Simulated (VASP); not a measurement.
# SnO (Pm-3m) in VASP: single point with r2SCAN

Aim: the single point of SnO with r2SCAN.

All numbers are computed with VASP 6.6.1; they aren't measurements. Logs are shortened: lines on timing, memory, paths and dates and some standing lists are left out, and cuts for length are marked.

## (1) The cell of the first run

The structure is cubic, space group Pm-3m (No. 221). The conventional cell has a = 3.102 Å, b = 3.102 Å, c = 3.102 Å, α = 90.00°, β = 90.00°, γ = 90.00°. Within 3.5 Å of Sn (site symmetry m-3m) lie 8 O at 2.69 Å and 6 Sn at 3.10 Å. Within 3.5 Å of O (site symmetry m-3m) lie 8 Sn at 2.69 Å and 6 O at 3.10 Å.

## (2) Single point, r2SCAN

POSCAR

```
SnO
1.0
    3.1019089669      0.0000000000      0.0000000000
    0.0000000000      3.1019089669      0.0000000000
    0.0000000000      0.0000000000      3.1019089669
Sn O
1 1
Direct
    0.5000000000      0.5000000000      0.5000000000
    0.0000000000      0.0000000000      0.0000000000
```

INCAR.step1

```
  PREC = Accurate
  ENCUT = 660
  ISMEAR = 0
  SIGMA = 0.02
  LREAL = False
  LASPH = True
  NELM = 120
  NBANDS = 17
  GGA = PE
  ALGO = Normal
  EDIFF = 1E-5
  LWAVE = True
  LCHARG = False
  GGA_COMPAT = False
```

INCAR.step2

```
  PREC = Accurate
  ENCUT = 660
  EDIFF = 1E-6
  ISMEAR = 0
  SIGMA = 0.02
  LREAL = False
  LASPH = True
  NELM = 120
  ALGO = Normal
  ISIF = 2
  LWAVE = False
  LCHARG = False
  METAGGA = R2SCAN
  LMIXTAU = True
  NBANDS = 17
  ISTART = 1
  GGA_COMPAT = False
```

KPOINTS

```
regular mesh
0
Gamma
  15 15 15
```

Potentials or basis: VASP PAW PBE potentials, release 64 (Sn_d, O).

Launch:

```bash
$ cat potpaw_PBE.64/Sn_d/POTCAR potpaw_PBE.64/O/POTCAR > POTCAR
$ cp INCAR.step1 INCAR
$ mpirun -np 1 vasp_std > vasp.out
$ cp INCAR.step2 INCAR
$ mpirun -np 1 vasp_std > vasp.out
```

OUTCAR:

```text
PREC = Accurate
   ENCUT = 660
   EDIFF = 1E-6
   ISMEAR = 0
   LREAL = False
   LASPH = True
   NELM = 120
   ISIF = 2
   METAGGA = R2SCAN
   ISTART = 1

 ion  position               nearest neighbor table
   1  0.500  0.500  0.500-   2 2.69   2 2.69   2 2.69   2 2.69   2 2.69   2 2.69   2 2.69   2 2.69

   2  0.000  0.000  0.000-   1 2.69   1 2.69   1 2.69   1 2.69   1 2.69   1 2.69   1 2.69   1 2.69

  LATTYP: Found a simple cubic cell.
 ALAT       =     3.1019089669

  Lattice vectors:

 A1 = (   3.1019089669,   0.0000000000,   0.0000000000)
 A2 = (   0.0000000000,   3.1019089669,   0.0000000000)
 A3 = (   0.0000000000,   0.0000000000,   3.1019089669)

Analysis of symmetry for initial positions (statically):
=====================================================================
 Subroutine PRICEL returns:
 Original cell was already a primitive cell.

 Routine SETGRP: Setting up the symmetry group for a
 simple cubic supercell.

 Subroutine GETGRP returns: Found 48 space group operations
 (whereof 48 operations were pure point group operations)
 out of a pool of 48 trial point group operations.

The static configuration has the point symmetry O_h .

Analysis of symmetry for dynamics (positions and initial velocities):
=====================================================================
 Subroutine PRICEL returns:
 Original cell was already a primitive cell.

 Routine SETGRP: Setting up the symmetry group for a
 simple cubic supercell.

 Subroutine GETGRP returns: Found 48 space group operations
 (whereof 48 operations were pure point group operations)
 out of a pool of 48 trial point group operations.

The dynamic configuration has the point symmetry O_h .

 Subroutine INISYM returns: Found 48 space group operations
 (whereof 48 operations are pure point group operations),
 and found     1 'primitive' translations

----------------------------------------------------------------------------------------

                                     Primitive cell

  volume of cell :      29.8461

  direct lattice vectors                    reciprocal lattice vectors
     3.101908967  0.000000000  0.000000000     0.322382124  0.000000000  0.000000000
     0.000000000  3.101908967  0.000000000     0.000000000  0.322382124  0.000000000
     0.000000000  0.000000000  3.101908967     0.000000000  0.000000000  0.322382124

  length of vectors
     3.101908967  3.101908967  3.101908967     0.322382124  0.322382124  0.322382124

  position of ions in fractional coordinates (direct lattice)
     0.500000000  0.500000000  0.500000000
     0.000000000  0.000000000  0.000000000

  ion indices of the primitive-cell ions
   primitive index   ion index
                 1           1
                 2           2

----------------------------------------------------------------------------------------

 KPOINTS: regular mesh

Automatic generation of k-mesh.
 Grid dimensions read from file:
 generate k-points for:   15   15   15

 Generating k-lattice:

  Cartesian coordinates                     Fractional coordinates (reciprocal lattice)
     0.021492142  0.000000000  0.000000000     0.066666667  0.000000000  0.000000000
     0.000000000  0.021492142  0.000000000     0.000000000  0.066666667  0.000000000
     0.000000000  0.000000000  0.021492142     0.000000000  0.000000000  0.066666667

  Length of vectors
     0.021492142  0.021492142  0.021492142

  Shift w.r.t. Gamma in fractional coordinates (k-lattice)
     0.000000000  0.000000000  0.000000000

 Subroutine IBZKPT returns following result:
 ===========================================

 Found    120 irreducible k-points:

 Following reciprocal coordinates:
            Coordinates               Weight
  0.000000  0.000000  0.000000      1.000000
  0.066667  0.000000  0.000000      6.000000
  0.133333  0.000000  0.000000      6.000000
  0.200000  0.000000  0.000000      6.000000
  0.266667  0.000000  0.000000      6.000000
  0.333333  0.000000  0.000000      6.000000
[... 16 lines left out ...]
  0.266667  0.200000  0.000000     24.000000
  0.333333  0.200000  0.000000     24.000000
 [... further k-points ...]
   k-points           NKPTS =    120   k-points in BZ     NKDIM =    120   number of bands    NBANDS=     17
   number of dos      NEDOS =    301   number of ions     NIONS =      2
   total plane-waves  NPLWV =  21952
   dimension x,y,z NGX =    28 NGY =   28 NGZ =   28
   dimension x,y,z NGXF=    56 NGYF=   56 NGZF=   56
   ions per type =               1   1
   NGX,Y,Z   is equivalent  to a cutoff of  15.01, 15.01, 15.01 a.u.
   NGXF,Y,Z  is equivalent  to a cutoff of  30.01, 30.01, 30.01 a.u.
 SYSTEM =  unknown system
   PREC   = accura    normal or accurate (medium, high low for compatibility)
   ISTART =      1    job   : 0-new  1-cont  2-samecut
   ICHARG =      0    charge: 1-file 2-atom 10-const
   ISPIN  =      1    spin polarized calculation?
   LNONCOLLINEAR =      F non collinear calculations
   LSORBIT =      F    spin-orbit coupling
   LASPH  =      T    aspherical Exc in radial PAW
   ENCUT  =  660.0 eV  48.51 Ry    6.96 a.u.   6.50  6.50  6.50*2*pi/ulx,y,z
   NELM   =    120;   NELMIN=  2; NELMDL=  0     # of ELM steps
   EDIFF  = 0.1E-05   stopping-criterion for ELM
   LREAL  =      F    real-space projection
   EDIFFG = 0.1E-04   stopping-criterion for IOM
   NSW    =      0    number of steps for IOM
   IBRION =     -1    ionic relax: 0-MD 1-quasi-New 2-CG
   NFREE  =      0    steps in history (QN), initial steepest desc. (CG)
   ISIF   =      2    stress and relaxation
   ISYM   =      2    0-nonsym 1-usesym 2-fastsym
   POTIM  = 0.5000    time-step for ionic-motion
   TEBEG  =    0.0;   TEEND  =   0.0 temperature during run
   PSTRESS=    0.0 pullay stress
   NELECT =      20.0000    total number of electrons
   NUPDOWN=      -1.0000    fix difference up-down
   EMIN   =  10.00;   EMAX   =-10.00  energy-range for DOS
   EFERMI =   0.00;   METHOD = LEGACY
   ISMEAR =     0;   SIGMA  =   0.02  broadening in eV -4-tet -1-fermi 0-gaus
   EFERMI_NEDOS =   21; number of points for ismear=-14 and -15
   IALGO  =     38    algorithm
   IMIX   =      4    mixing-type and parameters
     AMIX     =   0.40;   BMIX     =  1.00
     AMIX_MAG =   1.60;   BMIX_MAG =  1.00
  volume/ion in A,a.u.               =      14.92       100.71
  Fermi-wavevector in a.u.,A,eV,Ry     =   1.432592  2.707206 27.923497  2.052319
  Thomas-Fermi vector in A             =   2.552202
   LORBIT       =      0    0 simple, 1 ext, 2 COOP (PROOUT), +10 PAW based schemes
   METAGGA = R2SCAN    functional components
   LHFCALC =     F    Hartree Fock is set to
   AEXX    =    0.0000 exact exchange contribution
   IVDW    =     0    specifies the selected vdW correction
   LEPSILON=     F    determine dielectric tensor
   LRPA    =     F    only Hartree local field effects (RPA)
 non-spin polarized calculation
 Gauss-broadening in eV      SIGMA  =   0.02
  energy-cutoff  :      660.00
  volume of cell :       29.85
 maximum number of plane-waves:      1189
 NGX is ok and might be reduce to    28

 number of electron      19.9999995 magnetization

 Free energy of the ion-electron system (eV)
  ---------------------------------------------------
  ext. energy  EPLUGINS =         0.00000000
  ---------------------------------------------------
  free energy    TOTEN  =       -31.59795833 eV

  energy without entropy =      -31.59795833  energy(sigma->0) =      -31.59795833

 E-fermi :   8.3395     XC(G=0): -12.1288

 val. band max:        8.2488863673   @ k =   0.4667   0.1333   0.0000
 cond. band min:       8.5546192922   @ k =   0.4667   0.4667   0.4667
 fundamental gap:      0.3057329249
 Fermi energy:         8.3395427144

 k-point     1 :       0.0000    0.0000    0.0000
  band No.  band energies     occupation
      1     -14.2028      2.00000
      2     -14.2028      2.00000
      3     -13.8105      2.00000
      4     -13.8105      2.00000
      5     -13.8105      2.00000
      6     -10.8696      2.00000
[... 9 lines left out ...]
     16      28.6552      0.00000
     17      28.9330      0.00000

 k-point     2 :       0.0667    0.0000    0.0000
  band No.  band energies     occupation
      1     -14.2021      2.00000
      2     -14.1906      2.00000
      3     -13.8147      2.00000
      4     -13.8147      2.00000
      5     -13.8101      2.00000
      6     -10.8434      2.00000
[... 9 lines left out ...]
     16      28.1448      0.00000
     17      28.5394      0.00000

 k-point     3 :       0.1333    0.0000    0.0000
  band No.  band energies     occupation
      1     -14.2001      2.00000
      2     -14.1561      2.00000
      3     -13.8267      2.00000
      4     -13.8267      2.00000
      5     -13.8091      2.00000
      6     -10.7679      2.00000
[... 9 lines left out ...]
     16      26.7365      0.00000
     17      27.8735      0.00000

 k-point     4 :       0.2000    0.0000    0.0000
  band No.  band energies     occupation
      1     -14.1971      2.00000
      2     -14.1052      2.00000
      3     -13.8442      2.00000
      4     -13.8442      2.00000
      5     -13.8077      2.00000
      6     -10.6528      2.00000
[... 9 lines left out ...]
     16      25.2990      0.00000
     17      27.3297      0.00000
[... 343 lines left out ...]
      1     -14.1471      2.00000
      2     -14.0495      2.00000
      3     -13.8970      2.00000
      4     -13.8425      2.00000
      5     -13.8382      2.00000
      6     -10.4328      2.00000
[... 9 lines left out ...]
     16      23.3995      0.00000
     17      26.1547      0.00000

 k-point    23 :       0.2667    0.2000    0.0000
  band No.  band energies     occupation
      1     -14.1352      2.00000
      2     -13.9979      2.00000
      3     -13.9276      2.00000
      4     -13.8600      2.00000
      5     -13.8378      2.00000
      6     -10.2948      2.00000
[... 9 lines left out ...]
     16      24.5653      0.00000
     17      25.7972      0.00000

 k-point    24 :       0.3333    0.2000    0.0000
  band No.  band energies     occupation
      1     -14.1281      2.00000
      2     -13.9561      2.00000
      3     -13.9441      2.00000
      4     -13.8783      2.00000
      5     -13.8357      2.00000
      6     -10.1576      2.00000
[... 9 lines left out ...]
     16      25.6311      0.00000
     17      25.8780      0.00000

 [... further k-points ...]

------------------------ aborting loop because EDIFF is reached ----------------------------------------

  FORCE on cell =-STRESS in cart. coord.  units (eV):
  Direction    XX          YY          ZZ          XY          YZ          ZX
  --------------------------------------------------------------------------------------
  -------------------------------------------------------------------------------------
  Total        0.0268617      0.0268617      0.0268617     -0.0000000     -0.0000000      0.0000000
  in kB        1.4419703      1.4419703      1.4419703     -0.0000000     -0.0000000      0.0000000
  external PRESSURE =       1.4419703 kB  Pullay stress =       0.0000000 kB

 VOLUME and BASIS-vectors are now :
 -----------------------------------------------------------------------------
  energy-cutoff  :      660.00
  volume of cell :       29.85
      direct lattice vectors                 reciprocal lattice vectors
     3.101908967  0.000000000  0.000000000     0.322382124  0.000000000  0.000000000
     0.000000000  3.101908967  0.000000000     0.000000000  0.322382124  0.000000000
     0.000000000  0.000000000  3.101908967     0.000000000  0.000000000  0.322382124

 POSITION                                       TOTAL-FORCE (eV/Angst)
 -----------------------------------------------------------------------------------
      1.55095      1.55095      1.55095         0.000000      0.000000      0.000000
      0.00000      0.00000      0.00000         0.000000      0.000000      0.000000
 -----------------------------------------------------------------------------------
    total drift:                                0.000000      0.000000      0.000000

  FREE ENERGIE OF THE ION-ELECTRON SYSTEM (eV)
  ---------------------------------------------------
  free  energy   TOTEN  =       -31.5979583252 eV

  energy  without entropy=      -31.5979583252  energy(sigma->0) =      -31.59795833
```

Run time: 8.2 min. Hardware: 1 thread of Intel Xeon 8259CL, shared host; peak memory 0.23 GiB.

Results:

* Free energy: -31.5980 eV
* Pressure: 0.1 GPa
* Band gap on the k mesh: 0.31 eV (least direct gap 0.66 eV)

Caveat: semilocal functionals underestimate gaps, and a narrow one can read as zero; the PAW data sets were made with another functional, which shifts forces and pressure a little; spin-orbit coupling is left out, which moves the levels of the heavy elements; an odd mesh through Γ misses points on the zone boundary, where band edges can lie.
